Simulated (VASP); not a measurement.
# CsHf (Pm-3m) in VASP: single point with PBE

Aim: the single point of CsHf with PBE.

Program: VASP 6.6.1. These are calculated values, not measurements. Logs are shortened: lines on timing, memory, paths and dates and some standing lists are left out, and cuts for length are marked.

## 1. The cell of the first run

Symmetry: Pm-3m, No. 221, cubic system. The conventional cell has a = 4.227 Å, b = 4.227 Å, c = 4.227 Å, α = 90.00°, β = 90.00°, γ = 90.00°. Cs (site symmetry m-3m) has 8 Hf at 3.66 Å and 6 Cs at 4.23 Å within 4.8 Å. Hf (site symmetry m-3m) has 8 Cs at 3.66 Å and 6 Hf at 4.23 Å within 4.8 Å.

The cell was generated, and may not be a known phase.

## 2. Single point, PBE

INCAR

```
PREC = Accurate
ENCUT = 500
EDIFF = 1E-6
ISMEAR = 0
SIGMA = 0.1
LREAL = False
LASPH = True
NELM = 120
ALGO = Normal
ISIF = 2
LWAVE = False
LCHARG = True
GGA = PE
LELF = True
LVHAR = True
NBANDS = 16
GGA_COMPAT = False
```

KPOINTS

```
Automatic mesh
0
Gamma
  4 4 4
```

POSCAR

```
CsHf
1.0
    4.2270900100      0.0000000000      0.0000000000
    0.0000000000      4.2270900100      0.0000000000
    0.0000000000      0.0000000000      4.2270900100
Cs Hf
1 1
Direct
    0.5000000000      0.5000000000      0.5000000000
    0.0000000000      0.0000000000      0.0000000000
```

Potentials or basis: VASP PAW PBE potentials, release 64 (Cs_sv, Hf_pv).

Launch:

```console
$ cat potpaw_PBE.64/Cs_sv/POTCAR potpaw_PBE.64/Hf_pv/POTCAR > POTCAR
$ mpirun -np 1 vasp_std > vasp.out
```

OUTCAR:

```text
PREC = Accurate
   ENCUT = 500
   EDIFF = 1E-6
   ISMEAR = 0
   LREAL = False
   LASPH = True
   NELM = 120
   ISIF = 2
   GGA = PE

 ion  position               nearest neighbor table
   1  0.500  0.500  0.500-
   2  0.000  0.000  0.000-

  LATTYP: Found a simple cubic cell.
 ALAT       =     4.2270900100

  Lattice vectors:

 A1 = (   4.2270900100,   0.0000000000,   0.0000000000)
 A2 = (   0.0000000000,   4.2270900100,   0.0000000000)
 A3 = (   0.0000000000,   0.0000000000,   4.2270900100)

Analysis of symmetry for initial positions (statically):
=====================================================================
 Subroutine PRICEL returns:
 Original cell was already a primitive cell.

 Routine SETGRP: Setting up the symmetry group for a
 simple cubic supercell.

 Subroutine GETGRP returns: Found 48 space group operations
 (whereof 48 operations were pure point group operations)
 out of a pool of 48 trial point group operations.

The static configuration has the point symmetry O_h .

Analysis of symmetry for dynamics (positions and initial velocities):
=====================================================================
 Subroutine PRICEL returns:
 Original cell was already a primitive cell.

 Routine SETGRP: Setting up the symmetry group for a
 simple cubic supercell.

 Subroutine GETGRP returns: Found 48 space group operations
 (whereof 48 operations were pure point group operations)
 out of a pool of 48 trial point group operations.

The dynamic configuration has the point symmetry O_h .

 Subroutine INISYM returns: Found 48 space group operations
 (whereof 48 operations are pure point group operations),
 and found     1 'primitive' translations

----------------------------------------------------------------------------------------

                                     Primitive cell

  volume of cell :      75.5309

  direct lattice vectors                    reciprocal lattice vectors
     4.227090010  0.000000000  0.000000000     0.236569365  0.000000000  0.000000000
     0.000000000  4.227090010  0.000000000     0.000000000  0.236569365  0.000000000
     0.000000000  0.000000000  4.227090010     0.000000000  0.000000000  0.236569365

  length of vectors
     4.227090010  4.227090010  4.227090010     0.236569365  0.236569365  0.236569365

  position of ions in fractional coordinates (direct lattice)
     0.500000000  0.500000000  0.500000000
     0.000000000  0.000000000  0.000000000

  ion indices of the primitive-cell ions
   primitive index   ion index
                 1           1
                 2           2

----------------------------------------------------------------------------------------

 KPOINTS: Automatic mesh

Automatic generation of k-mesh.
 Grid dimensions read from file:
 generate k-points for:    4    4    4

 Generating k-lattice:

  Cartesian coordinates                     Fractional coordinates (reciprocal lattice)
     0.059142341  0.000000000  0.000000000     0.250000000  0.000000000  0.000000000
     0.000000000  0.059142341  0.000000000     0.000000000  0.250000000  0.000000000
     0.000000000  0.000000000  0.059142341     0.000000000  0.000000000  0.250000000

  Length of vectors
     0.059142341  0.059142341  0.059142341

  Shift w.r.t. Gamma in fractional coordinates (k-lattice)
     0.000000000  0.000000000  0.000000000

 Subroutine IBZKPT returns following result:
 ===========================================

 Found     10 irreducible k-points:

 Following reciprocal coordinates:
            Coordinates               Weight
  0.000000  0.000000  0.000000      1.000000
  0.250000  0.000000  0.000000      6.000000
  0.500000  0.000000  0.000000      3.000000
  0.250000  0.250000  0.000000     12.000000
  0.500000  0.250000  0.000000     12.000000
  0.500000  0.500000  0.000000      3.000000
  0.250000  0.250000  0.250000      8.000000
  0.500000  0.250000  0.250000     12.000000
  0.500000  0.500000  0.250000      6.000000
  0.500000  0.500000  0.500000      1.000000
   k-points           NKPTS =     10   k-points in BZ     NKDIM =     10   number of bands    NBANDS=     16
   number of dos      NEDOS =    301   number of ions     NIONS =      2
   total plane-waves  NPLWV =  32768
   dimension x,y,z NGX =    32 NGY =   32 NGZ =   32
   dimension x,y,z NGXF=    64 NGYF=   64 NGZF=   64
   ions per type =               1   1
   NGX,Y,Z   is equivalent  to a cutoff of  12.59, 12.59, 12.59 a.u.
   NGXF,Y,Z  is equivalent  to a cutoff of  25.17, 25.17, 25.17 a.u.
 SYSTEM =  unknown system
   PREC   = accura    normal or accurate (medium, high low for compatibility)
   ISTART =      0    job   : 0-new  1-cont  2-samecut
   ICHARG =      2    charge: 1-file 2-atom 10-const
   ISPIN  =      1    spin polarized calculation?
   LNONCOLLINEAR =      F non collinear calculations
   LSORBIT =      F    spin-orbit coupling
   LASPH  =      T    aspherical Exc in radial PAW
   ENCUT  =  500.0 eV  36.75 Ry    6.06 a.u.   7.71  7.71  7.71*2*pi/ulx,y,z
   NELM   =    120;   NELMIN=  2; NELMDL= -5     # of ELM steps
   EDIFF  = 0.1E-05   stopping-criterion for ELM
   LREAL  =      F    real-space projection
   EDIFFG = 0.1E-04   stopping-criterion for IOM
   NSW    =      0    number of steps for IOM
   IBRION =     -1    ionic relax: 0-MD 1-quasi-New 2-CG
   NFREE  =      0    steps in history (QN), initial steepest desc. (CG)
   ISIF   =      2    stress and relaxation
   ISYM   =      2    0-nonsym 1-usesym 2-fastsym
   POTIM  = 0.5000    time-step for ionic-motion
   TEBEG  =    0.0;   TEEND  =   0.0 temperature during run
   PSTRESS=    0.0 pullay stress
   NELECT =      19.0000    total number of electrons
   NUPDOWN=      -1.0000    fix difference up-down
   EMIN   =  10.00;   EMAX   =-10.00  energy-range for DOS
   EFERMI =   0.00;   METHOD = LEGACY
   ISMEAR =     0;   SIGMA  =   0.10  broadening in eV -4-tet -1-fermi 0-gaus
   EFERMI_NEDOS =   21; number of points for ismear=-14 and -15
   IALGO  =     38    algorithm
   IMIX   =      4    mixing-type and parameters
     AMIX     =   0.40;   BMIX     =  1.00
     AMIX_MAG =   1.60;   BMIX_MAG =  1.00
  volume/ion in A,a.u.               =      37.77       254.85
  Fermi-wavevector in a.u.,A,eV,Ry     =   1.033438  1.952915 14.530949  1.067995
  Thomas-Fermi vector in A             =   2.167685
   LORBIT       =      0    0 simple, 1 ext, 2 COOP (PROOUT), +10 PAW based schemes
   GGA     = PE    functional components
   LHFCALC =     F    Hartree Fock is set to
   AEXX    =    0.0000 exact exchange contribution
   IVDW    =     0    specifies the selected vdW correction
   LEPSILON=     F    determine dielectric tensor
   LRPA    =     F    only Hartree local field effects (RPA)
 non-spin polarized calculation
 Gauss-broadening in eV      SIGMA  =   0.10
  energy-cutoff  :      500.00
  volume of cell :       75.53
 maximum number of plane-waves:      1936
 NGX is ok and might be reduce to    32

 number of electron      18.9999993 magnetization

 Free energy of the ion-electron system (eV)
  ---------------------------------------------------
  ext. energy  EPLUGINS =         0.00000000
  ---------------------------------------------------
  free energy    TOTEN  =        -6.76875914 eV

  energy without entropy =       -6.74385500  energy(sigma->0) =       -6.75630707

 E-fermi :   3.0498     XC(G=0):  -9.1479

 val. band max:        3.0208387899   @ k =   0.2500   0.2500   0.0000
 cond. band min:       3.1336497667   @ k =   0.5000   0.2500   0.0000
 fundamental gap:      0.1128109768
 Fermi energy:         3.0497782294

 k-point     1 :       0.0000    0.0000    0.0000
  band No.  band energies     occupation
      1     -29.0525      2.00000
      2     -29.0525      2.00000
      3     -29.0525      2.00000
      4     -19.2112      2.00000
      5      -5.8299      2.00000
      6      -5.8299      2.00000
[... 8 lines left out ...]
     15       7.5268      0.00000
     16       9.1366      0.00000

 k-point     2 :       0.2500    0.0000    0.0000
  band No.  band energies     occupation
      1     -29.0608      2.00000
      2     -29.0518      2.00000
      3     -29.0518      2.00000
      4     -19.1752      2.00000
      5      -6.3978      2.00000
      6      -5.8056      2.00000
[... 8 lines left out ...]
     15       6.5360      0.00000
     16       7.3997      0.00000

 k-point     3 :       0.5000    0.0000    0.0000
  band No.  band energies     occupation
      1     -29.0691      2.00000
      2     -29.0512      2.00000
      3     -29.0512      2.00000
      4     -19.1387      2.00000
      5      -6.8577      2.00000
      6      -5.7811      2.00000
[... 8 lines left out ...]
     15       5.4553      0.00000
     16       6.3810      0.00000

 k-point     4 :       0.2500    0.2500    0.0000
  band No.  band energies     occupation
      1     -29.0602      2.00000
      2     -29.0598      2.00000
      3     -29.0512      2.00000
      4     -19.1441      2.00000
      5      -6.3693      2.00000
      6      -6.2147      2.00000
[... 8 lines left out ...]
     15       7.0347      0.00000
     16       7.1753      0.00000

 k-point     5 :       0.5000    0.2500    0.0000
  band No.  band energies     occupation
      1     -29.0681      2.00000
      2     -29.0591      2.00000
      3     -29.0505      2.00000
      4     -19.1125      2.00000
      5      -6.7054      2.00000
      6      -6.1851      2.00000
[... 8 lines left out ...]
     15       6.8038      0.00000
     16       6.8207      0.00000

 k-point     6 :       0.5000    0.5000    0.0000
  band No.  band energies     occupation
      1     -29.0671      2.00000
      2     -29.0671      2.00000
      3     -29.0499      2.00000
      4     -19.0859      2.00000
      5      -6.5403      2.00000
      6      -6.5403      2.00000
[... 8 lines left out ...]
     15       5.4508      0.00000
     16       8.1374      0.00000

 k-point     7 :       0.2500    0.2500    0.2500
  band No.  band energies     occupation
      1     -29.0595      2.00000
      2     -29.0591      2.00000
      3     -29.0591      2.00000
      4     -19.1145      2.00000
      5      -6.2880      2.00000
      6      -6.1825      2.00000
[... 8 lines left out ...]
     15       6.6845      0.00000
     16       7.1714      0.00000

 k-point     8 :       0.5000    0.2500    0.2500
  band No.  band energies     occupation
      1     -29.0672      2.00000
      2     -29.0585      2.00000
      3     -29.0583      2.00000
      4     -19.0845      2.00000
      5      -6.6095      2.00000
      6      -6.1498      2.00000
[... 8 lines left out ...]
     15       6.1300      0.00000
     16       7.8646      0.00000

 k-point     9 :       0.5000    0.5000    0.2500
  band No.  band energies     occupation
      1     -29.0663      2.00000
      2     -29.0663      2.00000
      3     -29.0577      2.00000
      4     -19.0562      2.00000
      5      -6.5097      2.00000
      6      -6.5097      2.00000
[... 8 lines left out ...]
     15       5.1505      0.00000
     16       7.4216      0.00000

 k-point    10 :       0.5000    0.5000    0.5000
  band No.  band energies     occupation
      1     -29.0655      2.00000
      2     -29.0655      2.00000
      3     -29.0655      2.00000
      4     -19.0260      2.00000
      5      -6.4786      2.00000
      6      -6.4786      2.00000
[... 8 lines left out ...]
     15       5.1796      0.00000
     16       5.1797      0.00000

------------------------ aborting loop because EDIFF is reached ----------------------------------------

  FORCE on cell =-STRESS in cart. coord.  units (eV):
  Direction    XX          YY          ZZ          XY          YZ          ZX
  --------------------------------------------------------------------------------------
  -------------------------------------------------------------------------------------
  Total       -0.4450951     -0.4450951     -0.4450951      0.0000000      0.0000000      0.0000000
  in kB       -9.4414544     -9.4414544     -9.4414544      0.0000000      0.0000000      0.0000000
  external PRESSURE =      -9.4414544 kB  Pullay stress =       0.0000000 kB

 VOLUME and BASIS-vectors are now :
 -----------------------------------------------------------------------------
  energy-cutoff  :      500.00
  volume of cell :       75.53
      direct lattice vectors                 reciprocal lattice vectors
     4.227090010  0.000000000  0.000000000     0.236569365  0.000000000  0.000000000
     0.000000000  4.227090010  0.000000000     0.000000000  0.236569365  0.000000000
     0.000000000  0.000000000  4.227090010     0.000000000  0.000000000  0.236569365

 POSITION                                       TOTAL-FORCE (eV/Angst)
 -----------------------------------------------------------------------------------
      2.11355      2.11355      2.11355         0.000000      0.000000      0.000000
      0.00000      0.00000      0.00000         0.000000      0.000000      0.000000
 -----------------------------------------------------------------------------------
    total drift:                                0.000000      0.000000     -0.000000

  FREE ENERGIE OF THE ION-ELECTRON SYSTEM (eV)
  ---------------------------------------------------
  free  energy   TOTEN  =        -6.7687591354 eV

  energy  without entropy=       -6.7438550002  energy(sigma->0) =       -6.75630707
```

Wall time 11 s (1 thread of Intel Xeon 8481C, shared host); peak memory 0.18 GiB.

What came out:

```yaml
Free_energy: -6.7688 eV
Pressure: -0.9 GPa
Band_gap_on_the_k_mesh: zero (an odd number of electrons rules out a gap without spin polarisation)
```

Caveat: the k points lie up to 0.37 Å⁻¹ apart, too coarse for converged energies and pressures of a metal; spin-orbit coupling is left out, which moves the levels of the heavy elements.

The gap in the log of VASP goes by the Fermi energy; the results here count the filled bands.